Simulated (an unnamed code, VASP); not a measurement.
## LiCl: VASP beside the unnamed code

File POSCAR:

```
LiCl
1.0
    0.0000000000      2.5560252063      2.5560252063
    2.5560252063      0.0000000000      2.5560252063
    2.5560252063      2.5560252063      0.0000000000
Li Cl
1 1
Direct
    0.0000000000      0.0000000000      0.0000000000
    0.5000000000      0.5000000000      0.5000000000
```

The input INCAR.step1:

```
PREC     = Accurate       # precision mode
ENCUT    = 520            # plane-wave cutoff, eV
EDIFF    = 1E-5           # SCF threshold, eV
ISMEAR   = 0              # smearing method
SIGMA    = 0.01           # smearing width, eV
LREAL    = False          # projectors in reciprocal space
LASPH    = True           # aspherical terms in the spheres
NELM     = 100            # most SCF steps
ALGO     = Normal         # electronic algorithm
ISIF     = 2              # what is computed and relaxed
LWAVE    = True           # write WAVECAR
LCHARG   = False          # write CHGCAR
GGA      = PE             # functional
NBANDS   = 12             # bands
```

Contents of INCAR.step2:

```
PREC     = Accurate       # precision mode
ENCUT    = 520            # plane-wave cutoff, eV
EDIFF    = 1E-7           # SCF threshold, eV
ISMEAR   = 0              # smearing method
SIGMA    = 0.01           # smearing width, eV
LREAL    = False          # projectors in reciprocal space
LASPH    = True           # aspherical terms in the spheres
NELM     = 100            # most SCF steps
ALGO     = Normal         # electronic algorithm
ISIF     = 2              # what is computed and relaxed
LWAVE    = False          # write WAVECAR
LCHARG   = False          # write CHGCAR
GGA      = PE             # functional
LHFCALC  = True           # exact exchange
AEXX     = 0.35           # exact-exchange fraction
HFSCREEN = 0.1            # screening, 1/A
PRECFOCK = Normal       
ISTART   = 1            
NBANDS   = 12             # bands
```

Contents of KPOINTS:

```
regular mesh
0
Gamma
  4 4 4
```

Input for the unnamed code:

```yaml
crystal:
  lattice:
    - [0.0, 2.5560252063, 2.5560252063]
    - [2.5560252063, 0.0, 2.5560252063]
    - [2.5560252063, 2.5560252063, 0.0]
  atoms:
    - { symbol: Li, position: [0.0, 0.0, 0.0] }
    - { symbol: Cl, position: [0.5, 0.5, 0.5] }
kpoints:
  mp_grid: { grid: [4, 4, 4] }
hamiltonian:
  xc: { exchange: pbe, correlation: pbe, exx: { coeff: 0.35, omega: 0.1 } }
scf:
  occupations: { method: fixed }
  n_extra_bands: 4
output:
  forces: true
  stress: true
  eigenvalues: true
```

Alike in both runs: task single point; functional PBE-based screened hybrid with a share of 0.35 of exact exchange and HFSCREEN = 0.1; k mesh 4 × 4 × 4; no spin polarisation.

|  | VASP | unnamed code |
| --- | --- | --- |
| version | VASP 6.6.1 | unnamed code |
| potentials or method | VASP PAW PBE potentials, release 64 (Li_sv, Cl) | plane waves |
| plane-wave cutoff (eV) | 520 | 420 |
| occupations | gaussian, width 0.01 eV | fixed |
| valence electrons in the cell | 10 | 10 |

```csv
,VASP,unnamed code,unnamed code less VASP
gap on the k mesh at the Fermi level (eV),8.89,8.87,-0.024
```

VASP's potentials were made for PBE, not for PBE-based screened hybrid. The unnamed code's warnings: stress exchange threshold loose, stress scf threshold loose.

The k mesh is coarse, so the values compare programs but aren't converged. Noted on VASP's run: the cutoff is under 1.25 times that of the potentials, so the pressure is a little rough.

Run times:

|  | VASP | unnamed code |
| --- | --- | --- |
| wall time | not given | 3.5 s |
| run on | 1 core | 4 threads |
| processor | AMD EPYC 7571 | Arm Neoverse N1 |
| launch command | `mpirun -np 1 vasp_std > vasp.out` | `dft run input.yaml --threads 4 --pin off --max-ram 3686MiB --backend cpu --events-out ev --progress --plain --runs-dir out` |

Each run was timed once on a host shared with other jobs, which can slow it. A run may also have computed things that aren't shown. The unnamed code was a development build. These times show the scale of the cost.
